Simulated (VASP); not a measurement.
A run of VASP 6.6.1 is set up as follows.

INCAR

```
  ALGO = Normal
  DIPOL = 0.5 0.5 0.500
  EDIFF = 1E-6
  ENCUT = 400
  GGA = PE
  GGA_COMPAT = False
  IDIPOL = 3
  ISIF = 2
  ISMEAR = 0
  IVDW = 12
  LASPH = True
  LCHARG = False
  LDIPOL = True
  LREAL = False
  LWAVE = False
  NBANDS = 20
  NELM = 120
  NELMDL = -8
  PREC = Accurate
  SIGMA = 0.02
```

File KPOINTS:

```
k-points
0
Gamma
  9 9 1
```

Contents of POSCAR:

```
WSe2
1.0
    3.3300000000      0.0000000000      0.0000000000
   -1.6650000000      2.8838645946      0.0000000000
    0.0000000000      0.0000000000     32.0000000000
W Se
1 2
Direct
    0.0000000000      0.0000000000      0.5000000000
    0.3333333333      0.6666666667      0.5535468750
    0.3333333333      0.6666666667      0.4464531250
```

Potentials or basis: VASP PAW PBE potentials, release 64 (W_sv, Se).

Launch:

```sh
$ cat potpaw_PBE.64/W_sv/POTCAR potpaw_PBE.64/Se/POTCAR > POTCAR
$ mpirun -np 1 vasp_std > vasp.out
```

Task: Predict the dispersion energy per atom.

Result: -0.326 eV.

Task: Predict the band gap on the k mesh.

Result: 1.58 eV.

Forces in eV/Å, atoms in the order of the input:
```
W    0.000  0.000  0.000
Se   0.000  0.000 -0.693
Se   0.000  0.000  0.693
```

Caveat: spin-orbit coupling is left out, which moves the levels of the heavy elements.

Cost: the PBE+D3(BJ) single point behind this (3 atoms in its input) took 2 min on one MPI rank of Intel Xeon 8481C. The host was shared, so the time is rough.
